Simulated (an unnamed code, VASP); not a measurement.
## One calculation of AlGaAs2, two programs

```
Al Ga As
1.0
     4.05840    0.00000    0.00000
     0.00000    4.05840    0.00000
     0.00000    0.00000    5.73349
Al Ga As
1 1 2
Direct
  0.50000 0.50000 0.50000
  0.00000 0.00000 0.00000
  0.50000 0.00000 0.25171
  0.00000 0.50000 0.74829
```

Alike in both runs: functional PBE; k mesh 8 × 8 × 6; occupations gaussian, width 0.02 eV; no spin polarisation.

The unnamed code relaxed the structure, and its values are those at the end. VASP's run is a single point on that final structure, the one shown.

```csv
,VASP,unnamed code
version,VASP 6.6.1,unnamed code
potentials or method,"VASP PAW PBE potentials, release 64 (Al, Ga_d, As), cutoff 520 eV","scalar-relativistic, plane waves, PAW"
valence electrons in the cell,26,46
```

The unnamed code gave:

```
gap on the k mesh at the Fermi level (eV) : 0.86
least direct gap on the mesh (eV)         : 0.86
pressure (GPa)                            : 0.0
rms of the force components (eV/Å)        : 0.004
```

**Question.** Estimate VASP's values.

**Answer.** gap on the k mesh at the Fermi level (eV): 0.86; least direct gap on the mesh (eV): 0.86; pressure (GPa): 0.2; rms of the force components (eV/Å): 0.002.

VASP's potentials hold 26 valence electrons a cell and the unnamed code's 46, so a difference there can come from the potentials and not from the codes.

Run times:

- unnamed code: 45 s of wall time on 1 thread of an Intel Xeon at 2.7 GHz, started by `dft run input.yaml --threads 1 --pin off --max-ram 2560MiB --backend cpu --events-out ev --progress --plain --runs-dir out`.

Each time is that of a single run on a host shared with other jobs, which can slow it. The unnamed code's time covers its whole relaxation, of 3 steps. The unnamed code was a development build.
